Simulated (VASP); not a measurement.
A run of VASP 6.6.1:

The input INCAR:

```
SYSTEM = Cu
ALGO     = Normal         ! electronic algorithm
EDIFF    = 1E-6           ! SCF threshold, eV
ENCUT    = 820            ! plane-wave cutoff, eV
GGA      = CA             ! functional
GGA_COMPAT= .False.      
ISIF     = 2              ! what is computed and relaxed
ISMEAR   = 0              ! smearing method
LASPH    = .True.         ! aspherical terms in the spheres
LCHARG   = .True.         ! write CHGCAR
LELF     = .True.         ! ELF
LREAL    = .False.        ! projectors in reciprocal space
LVHAR    = .True.       
LWAVE    = .False.        ! write WAVECAR
NBANDS   = 16             ! bands
NELM     = 120            ! most SCF steps
PREC     = Accurate       ! precision mode
SIGMA    = 0.15           ! smearing width, eV
```

The input KPOINTS:

```
k-points
0
Gamma
  24 24 24
  0 0 0
```

File POSCAR:

```
Cu
1.0
   -1.4465752522      1.4465752522      1.2796404681
    1.4465752522     -1.4465752522      1.2796404681
    1.4465752522      1.4465752522     -1.2796404681
Cu
1
Direct
    0.0000000000      0.0000000000      0.0000000000
```

Potentials or basis: VASP PAW LDA potentials, release 64 (Cu_sv_GW).

Run with:

```console
$ cat potpaw_LDA.64/Cu_sv_GW/POTCAR > POTCAR
$ mpirun -np 1 vasp_std > vasp.out
```

Hardware: 1 thread of Intel(R) Xeon(R) Platinum 8488C (Sapphire Rapids), with other jobs on the host.

**Question.** Estimate the wall time of this run.

**Answer.** Wall time 2.6 min on 1 thread of Intel(R) Xeon(R) Platinum 8488C (Sapphire Rapids), on a shared host, peak memory 0.51 GiB. Counts: scf iterations 11, k points 1063.
